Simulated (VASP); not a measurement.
Runs of VASP 6.6.1 on Tl. The structure is that of space group P6_3/mmc (No. 194), or close to it. The cells are those of the table. 

| cell | gap on the mesh (eV) | pressure (GPa) |
| --- | --- | --- |
| a = 3.352, b = 3.352, c = 10.827 Å, angles 90.0, 90.0, 120.0°, 4 atoms | none | 5.8 |
| a = 3.402, b = 3.402, c = 10.988 Å, angles 90.0, 90.0, 120.0°, 4 atoms | none | 3.3 |
| a = 3.632, b = 3.632, c = 11.733 Å, angles 90.0, 90.0, 120.0°, 4 atoms | none | (b) |
| a = 3.588, b = 3.588, c = 11.592 Å, angles 90.0, 90.0, 120.0°, 4 atoms | none | -2.0 |
| a = 3.450, b = 3.450, c = 11.145 Å, angles 90.0, 90.0, 120.0°, 4 atoms | none | (a) |

Alike in all rows: task single point; level r2SCAN; potentials or basis VASP PAW PBE potentials, release 64 (Tl_d); no spin polarisation; k mesh 12 × 12 × 4; cutoff (eV) 520; smearing fermi-dirac 0.1 eV.

**Question.** Fill in the values left out.

**Answer.** (a) 1.5; (b) -2.7.

Caveats: the PAW data sets were made with another functional, which shifts forces and pressure a little; spin-orbit coupling is left out, which moves the levels of the heavy elements; the cell stands under pressure (at least some runs).

A k mesh can miss the band edges, and the runs leave out spin-orbit coupling on Tl.

A gap of «none» marks levels without a gap at the run's occupations.

Timing: 5 timed runs behind this (r2SCAN single point; inputs of 4 atoms) needed 6.4 to 15 min of wall time each (median 8.7 min), on one MPI rank of Intel Xeon 6975P-C (Granite Rapids). Launch command: `mpirun -np 1 vasp_std > vasp.out`. The hosts were shared, so the times are rough.
